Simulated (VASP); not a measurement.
# Si7Ge in VASP: notebook

Runs on Si7Ge. Level: r2SCAN. Tasks: single point, relaxation of cell and atoms.

Program: VASP 6.6.1. These are calculated values, not measurements. Logs are shortened: lines on timing, memory, paths and dates and some standing lists are left out, and cuts for length are marked.

## (1) The cell of the first run

The structure is tetragonal, space group P-42m (No. 111). Conventional cell: a = 5.577 Å, b = 5.577 Å, c = 5.402 Å, α = 90.00°, β = 90.00°, γ = 90.00°. Within 3.1 Å of Si (site symmetry m) lie 3 Si at 2.38 Å and 1 Ge at 2.41 Å. Within 3.1 Å of Si (site symmetry 222) lie 4 Si at 2.38 Å. Within 3.1 Å of Si (site symmetry -42m) lie 4 Si at 2.38 Å. Ge (site symmetry -42m) has 4 Si at 2.41 Å within 3.2 Å.

## (2) Single point, r2SCAN (biaxial strain in the a-b plane: +2.0 %)

POSCAR reads:

```
Si7Ge
1.0
    5.5773278003      0.0000000000      0.0000000000
    0.0000000000      5.5773278003      0.0000000000
    0.0000000000      0.0000000000      5.4023528105
Si Ge
7 1
Direct
    0.2524307582      0.2524307582      0.2524307582
    0.0000000000      0.5000000000      0.5000000000
    0.5000000000      0.5000000000      0.0000000000
    0.5000000000      0.0000000000      0.5000000000
    0.7475692418      0.2524307582      0.7475692418
    0.7475692418      0.7475692418      0.2524307582
    0.2524307582      0.7475692418      0.7475692418
    0.0000000000      0.0000000000      0.0000000000
```

INCAR.step1 reads:

```
SYSTEM = Si7Ge
PREC = Accurate ; ENCUT = 520
ISMEAR = 0 ; SIGMA = 0.02
LREAL = .FALSE. ; LASPH = .TRUE.
NELM = 80 ; NBANDS = 31
GGA = PE ; ALGO = Normal
EDIFF = 1E-4 ; LWAVE = .TRUE.
LCHARG = .FALSE.
```

INCAR.step2 reads:

```
SYSTEM = Si7Ge
PREC = Accurate ; ENCUT = 520
EDIFF = 1E-7 ; ISMEAR = 0
SIGMA = 0.02 ; LREAL = .FALSE.
LASPH = .TRUE. ; NELM = 80
ALGO = Normal ; ISIF = 2
LWAVE = .FALSE. ; LCHARG = .FALSE.
METAGGA = R2SCAN ; LMIXTAU = .TRUE.
NBANDS = 31 ; ISTART = 1
```

KPOINTS reads:

```
regular mesh
0
G
  8 8 8
  0 0 0
```

Potentials or basis: VASP PAW PBE potentials, release 64 (Si, Ge_d).

On the command line:

```console
cat potpaw_PBE.64/Si/POTCAR potpaw_PBE.64/Ge_d/POTCAR > POTCAR
cp INCAR.step1 INCAR
mpirun -np 1 vasp_std > vasp.out
cp INCAR.step2 INCAR
mpirun -np 1 vasp_std > vasp.out
```

OUTCAR:

```text
SYSTEM = Si7Ge
   PREC = Accurate
   ENCUT = 520
   EDIFF = 1E-7
   ISMEAR = 0
   LREAL = .FALSE.
   LASPH = .TRUE.
   NELM = 80
   ISIF = 2
   METAGGA = R2SCAN
   ISTART = 1

 ion  position               nearest neighbor table
   1  0.252  0.252  0.252-   3 2.38   2 2.38   4 2.38   8 2.41
   2  0.000  0.500  0.500-   1 2.38   5 2.38   6 2.38   7 2.38
   3  0.500  0.500  0.000-   1 2.38   5 2.38   6 2.38   7 2.38
   4  0.500  0.000  0.500-   1 2.38   5 2.38   6 2.38   7 2.38
   5  0.748  0.252  0.748-   3 2.38   2 2.38   4 2.38   8 2.41
   6  0.748  0.748  0.252-   3 2.38   2 2.38   4 2.38   8 2.41
   7  0.252  0.748  0.748-   3 2.38   2 2.38   4 2.38   8 2.41
   8  0.000  0.000  0.000-   1 2.41   5 2.41   6 2.41   7 2.41

  LATTYP: Found a simple tetragonal cell.
 ALAT       =     5.5773278003
 C/A-ratio  =     0.9686274510

  Lattice vectors:

 A1 = (   5.5773278003,   0.0000000000,   0.0000000000)
 A2 = (   0.0000000000,   5.5773278003,   0.0000000000)
 A3 = (   0.0000000000,   0.0000000000,   5.4023528105)

Analysis of symmetry for initial positions (statically):
=====================================================================
 Subroutine PRICEL returns:
 Original cell was already a primitive cell.

 Routine SETGRP: Setting up the symmetry group for a
 simple tetragonal supercell.

 Subroutine GETGRP returns: Found  8 space group operations
 (whereof  8 operations were pure point group operations)
 out of a pool of 16 trial point group operations.

The static configuration has the point symmetry D_2d.

Analysis of symmetry for dynamics (positions and initial velocities):
=====================================================================
 Subroutine PRICEL returns:
 Original cell was already a primitive cell.

 Routine SETGRP: Setting up the symmetry group for a
 simple tetragonal supercell.

 Subroutine GETGRP returns: Found  8 space group operations
 (whereof  8 operations were pure point group operations)
 out of a pool of 16 trial point group operations.

The dynamic configuration has the point symmetry D_2d.

 Subroutine INISYM returns: Found  8 space group operations
 (whereof  8 operations are pure point group operations),
 and found     1 'primitive' translations

----------------------------------------------------------------------------------------

                                     Primitive cell

  volume of cell :     168.0487

  direct lattice vectors                    reciprocal lattice vectors
     5.577327800  0.000000000  0.000000000     0.179297333  0.000000000  0.000000000
     0.000000000  5.577327800  0.000000000     0.000000000  0.179297333  0.000000000
     0.000000000  0.000000000  5.402352811     0.000000000  0.000000000  0.185104534

  length of vectors
     5.577327800  5.577327800  5.402352811     0.179297333  0.179297333  0.185104534

  position of ions in fractional coordinates (direct lattice)
     0.252430758  0.252430758  0.252430758
     0.000000000  0.500000000  0.500000000
     0.500000000  0.500000000  0.000000000
     0.500000000  0.000000000  0.500000000
     0.747569242  0.252430758  0.747569242
     0.747569242  0.747569242  0.252430758
     0.252430758  0.747569242  0.747569242
     0.000000000  0.000000000  0.000000000

  ion indices of the primitive-cell ions
   primitive index   ion index
                 1           1
                 2           2
                 3           3
                 4           4
                 5           5
                 6           6
                 7           7
                 8           8

----------------------------------------------------------------------------------------

 KPOINTS: regular mesh

Automatic generation of k-mesh.
 Grid dimensions read from file:
 generate k-points for:    8    8    8

 Generating k-lattice:

  Cartesian coordinates                     Fractional coordinates (reciprocal lattice)
     0.022412167  0.000000000  0.000000000     0.125000000  0.000000000  0.000000000
[... 47 lines left out ...]
 non-spin polarized calculation
 Gauss-broadening in eV      SIGMA  =   0.02
  energy-cutoff  :      520.00
  volume of cell :      168.05
 maximum number of plane-waves:      4564
 NGX is ok and might be reduce to    42

 number of electron      41.9999984 magnetization

 Free energy of the ion-electron system (eV)
  ---------------------------------------------------
  ext. energy  EPLUGINS =         0.00000000
  ---------------------------------------------------
  free energy    TOTEN  =       -75.18673688 eV

  energy without entropy =      -75.18673688  energy(sigma->0) =      -75.18673688

 E-fermi :   5.5810     XC(G=0):  -9.8608

 val. band max:        5.4364216274   @ k =   0.0000   0.0000   0.0000
 cond. band min:       5.8946747928   @ k =   0.0000   0.0000   0.1250
 fundamental gap:      0.4582531654
 Fermi energy:         5.5810007855

 k-point     1 :       0.0000    0.0000    0.0000
  band No.  band energies     occupation
      1     -19.4979      2.00000
      2     -19.4979      2.00000
      3     -19.4971      2.00000
      4     -19.4710      2.00000
      5     -19.4674      2.00000
      6      -7.1224      2.00000
[... 23 lines left out ...]
     30       8.0844      0.00000
     31       8.4140      0.00000

 k-point     2 :       0.1250    0.0000    0.0000
  band No.  band energies     occupation
      1     -19.4979      2.00000
      2     -19.4979      2.00000
      3     -19.4971      2.00000
      4     -19.4710      2.00000
      5     -19.4674      2.00000
      6      -7.0547      2.00000
[... 23 lines left out ...]
     30       8.4627      0.00000
     31       8.8549      0.00000

 k-point     3 :       0.2500    0.0000    0.0000
  band No.  band energies     occupation
      1     -19.4979      2.00000
      2     -19.4979      2.00000
      3     -19.4972      2.00000
      4     -19.4710      2.00000
      5     -19.4673      2.00000
      6      -6.8524      2.00000
[... 703 lines left out ...]
     30      10.0844      0.00000
     31      10.3391      0.00000

 k-point    24 :       0.5000    0.1250    0.1250
  band No.  band energies     occupation
      1     -19.4979      2.00000
      2     -19.4979      2.00000
      3     -19.4972      2.00000
      4     -19.4709      2.00000
      5     -19.4673      2.00000
      6      -6.0152      2.00000
[... 23 lines left out ...]
     30      10.2818      0.00000
     31      10.4012      0.00000

 [... further k-points ...]

------------------------ aborting loop because EDIFF is reached ----------------------------------------

  FORCE on cell =-STRESS in cart. coord.  units (eV):
  Direction    XX          YY          ZZ          XY          YZ          ZX
  --------------------------------------------------------------------------------------
  -------------------------------------------------------------------------------------
  Total       -3.8341472     -3.8341472     -0.5513068      0.0000000     -0.0000000      0.0000000
  in kB      -36.5547723    -36.5547723     -5.2561605      0.0000000     -0.0000000      0.0000000
  external PRESSURE =     -26.1219017 kB  Pullay stress =       0.0000000 kB

 VOLUME and BASIS-vectors are now :
 -----------------------------------------------------------------------------
  energy-cutoff  :      520.00
  volume of cell :      168.05
      direct lattice vectors                 reciprocal lattice vectors
     5.577327800  0.000000000  0.000000000     0.179297333  0.000000000  0.000000000
     0.000000000  5.577327800  0.000000000     0.000000000  0.179297333  0.000000000
     0.000000000  0.000000000  5.402352811     0.000000000  0.000000000  0.185104534

 POSITION                                       TOTAL-FORCE (eV/Angst)
 -----------------------------------------------------------------------------------
      1.40789      1.40789      1.36372         0.009874      0.009874      0.019103
      0.00000      2.78866      2.70118         0.000000      0.000000      0.000000
      2.78866      2.78866      0.00000         0.000000      0.000000      0.000000
      2.78866      0.00000      2.70118         0.000000      0.000000     -0.000000
      4.16944      1.40789      4.03863        -0.009874      0.009874     -0.019103
      4.16944      4.16944      1.36372        -0.009874     -0.009874      0.019103
      1.40789      4.16944      4.03863         0.009874     -0.009874     -0.019103
      0.00000      0.00000      0.00000         0.000000      0.000000      0.000000
 -----------------------------------------------------------------------------------
    total drift:                               -0.000000     -0.000000      0.000000

  FREE ENERGIE OF THE ION-ELECTRON SYSTEM (eV)
  ---------------------------------------------------
  free  energy   TOTEN  =       -75.1867368769 eV

  energy  without entropy=      -75.1867368769  energy(sigma->0) =      -75.18673688
```

Wall time 10 min (1 thread of Intel Xeon 6975P-C (Granite Rapids), shared host); peak memory 0.49 GiB.

Results:

```yaml
Free_energy: -75.1867 eV
Pressure: -2.6 GPa
Largest_force: 0.024 eV/Å
Band_gap_on_the_k_mesh: 0.46 eV (least direct gap 0.47 eV)
```

Forces on the atoms (eV/Å):
```
Si   0.010  0.010  0.019
Si   0.000  0.000  0.000
Si   0.000  0.000  0.000
Si   0.000  0.000  0.000
Si  -0.010  0.010 -0.019
Si  -0.010 -0.010  0.019
Si   0.010 -0.010 -0.019
Ge   0.000  0.000  0.000
```

Stress tensor (GPa, compression positive):
```
-3.66  0.00  0.00
 0.00 -3.66  0.00
 0.00  0.00 -0.53
```

Levels at points of the mesh, in eV from the valence-band top:
| k point | band 18 | band 19 | band 20 | band 21 | band 22 | band 23 | band 24 | band 25 |
| --- | --- | --- | --- | --- | --- | --- | --- | --- |
| (0.00, 0.00, 0.00) | -2.99 | -0.23 | -0.23 | 0.00 | 0.47 | 0.71 | 0.92 | 0.97 |
| (0.50, 0.00, 0.00) | -2.13 | -2.08 | -1.98 | -1.93 | 1.20 | 1.37 | 3.26 | 3.26 |
| (0.50, 0.50, 0.00) | -1.83 | -1.71 | -1.64 | -1.64 | 2.23 | 2.23 | 2.30 | 2.49 |
| (0.00, 0.00, 0.50) | -2.28 | -2.28 | -2.16 | -2.16 | 0.93 | 1.10 | 3.28 | 3.31 |
| (0.50, 0.00, 0.50) | -1.59 | -1.47 | -1.39 | -1.38 | 2.53 | 2.53 | 2.59 | 2.80 |
| (0.50, 0.50, 0.50) | -1.38 | -1.25 | -1.25 | -1.13 | 1.06 | 1.50 | 1.50 | 1.56 |

Caveat: the cell differs from its parent crystal (biaxial strain in the a-b plane: +2.0 %); the PAW data sets were made with another functional, which shifts forces and pressure a little. A k mesh can miss the band edges.

## (3) Relaxation of cell and atoms, r2SCAN

This run uses another cell than the first one, of 20.41 Å³/atom.

POSCAR reads:

```
Si7Ge
1.0
    5.4653950700      0.0000000000      0.0000000000
    0.0000000000      5.4653950700      0.0000000000
    0.0000000000      0.0000000000      5.4653950700
Si Ge
7 1
Direct
    0.2526152100      0.2526152100      0.2526152100
    0.0000000000      0.5000000000      0.5000000000
    0.5000000000      0.5000000000      0.0000000000
    0.5000000000      0.0000000000      0.5000000000
    0.7473847900      0.2526152100      0.7473847900
    0.7473847900      0.7473847900      0.2526152100
    0.2526152100      0.7473847900      0.7473847900
    0.0000000000      0.0000000000      0.0000000000
```

INCAR.step1 reads:

```
SYSTEM = Si7Ge
  PREC = Accurate
  ENCUT = 600
  ISMEAR = 0
  SIGMA = 0.02
  LREAL = .FALSE.
  LASPH = .TRUE.
  NELM = 80
  GGA = PE
  ALGO = Normal
  EDIFF = 1E-4
  LWAVE = .TRUE.
  LCHARG = .FALSE.
  KPAR = 2
```

INCAR.step2 reads:

```
SYSTEM = Si7Ge
  PREC = Accurate
  ENCUT = 600
  EDIFF = 1E-7
  ISMEAR = 0
  SIGMA = 0.02
  LREAL = .FALSE.
  LASPH = .TRUE.
  NELM = 80
  ALGO = Normal
  ISIF = 3
  LWAVE = .FALSE.
  LCHARG = .FALSE.
  METAGGA = R2SCAN
  LMIXTAU = .TRUE.
  IBRION = 2
  NSW = 100
  EDIFFG = -0.005
  ISTART = 1
  KPAR = 2
```

KPOINTS reads:

```
Automatic mesh
0
G
  8 8 8
  0 0 0
```

Potentials or basis: VASP PAW PBE potentials, release 64 (Si, Ge_d).

On the command line:

```console
cat potpaw_PBE.64/Si/POTCAR potpaw_PBE.64/Ge_d/POTCAR > POTCAR
cp INCAR.step1 INCAR
mpirun -np 2 vasp_std > vasp.out
cp INCAR.step2 INCAR
mpirun -np 2 vasp_std > vasp.out
```

It took 7.9 min on 2 MPI ranks of Intel Xeon Platinum 8259CL at 2.50GHz (Skylake/Cascade Lake), shared host; peak memory 0.46 GiB.

Results (log left out):

* Free energy: -75.2616 eV
* Relaxed volume: 20.40 Å³/atom
* Relaxed cell: a = 5.465 Å, b = 5.465 Å, c = 5.465 Å, α = 90.00°, β = 90.00°, γ = 90.00°
* Space group after relaxing (to 0.1 Å): P-43m (No. 215)
* Energy gained by relaxing: 0.0 meV/atom
* Ionic steps: 2
* Pressure after relaxing: 0.0 GPa
* Band gap on the k mesh: 0.59 eV

Final structure:
```xyz
8
Lattice="5.4647 0.0000 0.0000 0.0000 5.4647 0.0000 0.0000 0.0000 5.4647" Properties=species:S:1:pos:R:3 pbc="T T T"
Si    1.3801    1.3801    1.3801
Si    0.0000    2.7323    2.7323
Si    2.7323    2.7323    5.4647
Si    2.7323    5.4647    2.7323
Si    4.0845    1.3801    4.0845
Si    4.0845    4.0845    1.3801
Si    1.3801    4.0845    4.0845
Ge    0.0000    5.4647    5.4647
```

Levels at points of the mesh, in eV from the valence-band top:
```tsv
k point	band 18	band 19	band 20	band 21	band 22	band 23	band 24	band 25
(0.00, 0.00, 0.00)	-3.00	0.00	0.00	0.00	0.59	0.99	0.99	0.99
(0.50, 0.00, 0.00)	-2.07	-2.07	-1.94	-1.94	1.23	1.41	3.43	3.44
(0.50, 0.50, 0.00)	-1.56	-1.43	-1.35	-1.35	2.60	2.60	2.69	2.87
(0.50, 0.50, 0.50)	-1.35	-1.16	-1.16	-1.16	1.34	1.82	1.82	1.82
```

Caveat: the PAW data sets were made with another functional, which shifts forces and pressure a little.

## (4) Single point, r2SCAN

This run uses another cell than the first one, of 20.44 Å³/atom.

POSCAR reads:

```
Si7Ge
1.0
    5.4679684304      0.0000000000      0.0000000000
    0.0000000000      5.4679684304      0.0000000000
    0.0000000000      0.0000000000      5.4679684304
Si Ge
7 1
Direct
    0.2524307582      0.2524307582      0.2524307582
    0.0000000000      0.5000000000      0.5000000000
    0.5000000000      0.5000000000      0.0000000000
    0.5000000000      0.0000000000      0.5000000000
    0.7475692418      0.2524307582      0.7475692418
    0.7475692418      0.7475692418      0.2524307582
    0.2524307582      0.7475692418      0.7475692418
    0.0000000000      0.0000000000      0.0000000000
```

INCAR.step1 reads:

```
SYSTEM = Si7Ge
PREC     = Accurate       ! precision mode
ENCUT    = 520            ! plane-wave cutoff, eV
ISMEAR   = 0              ! smearing method
SIGMA    = 0.02           ! smearing width, eV
LREAL    = .FALSE.        ! projectors in reciprocal space
LASPH    = .TRUE.         ! aspherical terms in the spheres
NELM     = 100            ! most SCF steps
NBANDS   = 31             ! bands
GGA      = PE             ! functional
ALGO     = Normal         ! electronic algorithm
EDIFF    = 1E-4           ! SCF threshold, eV
LWAVE    = .TRUE.         ! write WAVECAR
LCHARG   = .FALSE.        ! write CHGCAR
```

INCAR.step2 reads:

```
SYSTEM = Si7Ge
PREC     = Accurate       ! precision mode
ENCUT    = 520            ! plane-wave cutoff, eV
EDIFF    = 1E-7           ! SCF threshold, eV
ISMEAR   = 0              ! smearing method
SIGMA    = 0.02           ! smearing width, eV
LREAL    = .FALSE.        ! projectors in reciprocal space
LASPH    = .TRUE.         ! aspherical terms in the spheres
NELM     = 100            ! most SCF steps
ALGO     = Normal         ! electronic algorithm
ISIF     = 2              ! what is computed and relaxed
LWAVE    = .FALSE.        ! write WAVECAR
LCHARG   = .TRUE.         ! write CHGCAR
METAGGA  = R2SCAN         ! meta-GGA
LMIXTAU  = .TRUE.       
LELF     = .TRUE.         ! ELF
LVHAR    = .TRUE.       
NBANDS   = 31             ! bands
ISTART   = 1
```

KPOINTS reads:

```
regular mesh
0
G
  8 8 8
  0 0 0
```

On the command line:

```console
cat potpaw_PBE.64/Si/POTCAR potpaw_PBE.64/Ge_d/POTCAR > POTCAR
cp INCAR.step1 INCAR
mpirun -np 1 vasp_std > vasp.out
cp INCAR.step2 INCAR
mpirun -np 1 vasp_std > vasp.out
```

Run time: 9.7 min. Hardware: 1 thread of Intel Xeon Platinum 8259CL at 2.50GHz (Skylake/Cascade Lake), shared host; peak memory 0.37 GiB.

Results (log left out):

```
Free energy            : -75.2618 eV
Pressure               : -0.2 GPa
Largest force          : 0.019 eV/Å
Band gap on the k mesh : 0.60 eV
```

Forces on the atoms (eV/Å):
```
Si   0.011  0.011  0.011
Si   0.000  0.000  0.000
Si   0.000  0.000  0.000
Si   0.000  0.000  0.000
Si  -0.011  0.011 -0.011
Si  -0.011 -0.011  0.011
Si   0.011 -0.011 -0.011
Ge   0.000  0.000  0.000
```

Levels at points of the mesh, in eV from the valence-band top:
| k point | band 17 | band 18 | band 19 | band 20 | band 21 | band 22 | band 23 | band 24 | band 25 | band 26 |
| --- | --- | --- | --- | --- | --- | --- | --- | --- | --- | --- |
| (0.00, 0.00, 0.00) | -3.00 | -3.00 | 0.00 | 0.00 | 0.00 | 0.60 | 0.99 | 0.99 | 0.99 | 1.06 |
| (0.50, 0.00, 0.00) | -3.60 | -2.06 | -2.06 | -1.94 | -1.94 | 1.23 | 1.41 | 3.43 | 3.44 | 4.56 |
| (0.50, 0.50, 0.00) | -3.87 | -1.55 | -1.43 | -1.35 | -1.35 | 2.60 | 2.60 | 2.69 | 2.87 | 5.02 |
| (0.50, 0.50, 0.50) | -1.35 | -1.35 | -1.16 | -1.16 | -1.16 | 1.33 | 1.81 | 1.81 | 1.81 | 3.49 |

Caveat: the PAW data sets were made with another functional, which shifts forces and pressure a little. A k mesh can miss the band edges.

## (5) Summary

```csv
task,cell,cutoff (eV),gap on the mesh (eV),pressure (GPa),largest force (eV/Å)
single point,"a = 5.577, b = 5.577, c = 5.402 Å, 8 atoms, atomic positions A",520,0.46,-2.6,0.02
relaxation of cell and atoms,"relaxed from a = 5.465 Å, 8 atoms, atomic positions B",600,0.59,0.0,-
single point,"a = 5.468 Å, 8 atoms, atomic positions A",520,0.60,-0.2,0.02
```

Alike in all rows: level r2SCAN; potentials or basis VASP PAW PBE potentials, release 64 (Si, Ge_d); no spin polarisation; k mesh 8 × 8 × 8; smearing gaussian 0.02 eV.

Caveats: the PAW data sets were made with another functional, which shifts forces and pressure a little.

Absolute energies hang on the potentials; compare differences alone.
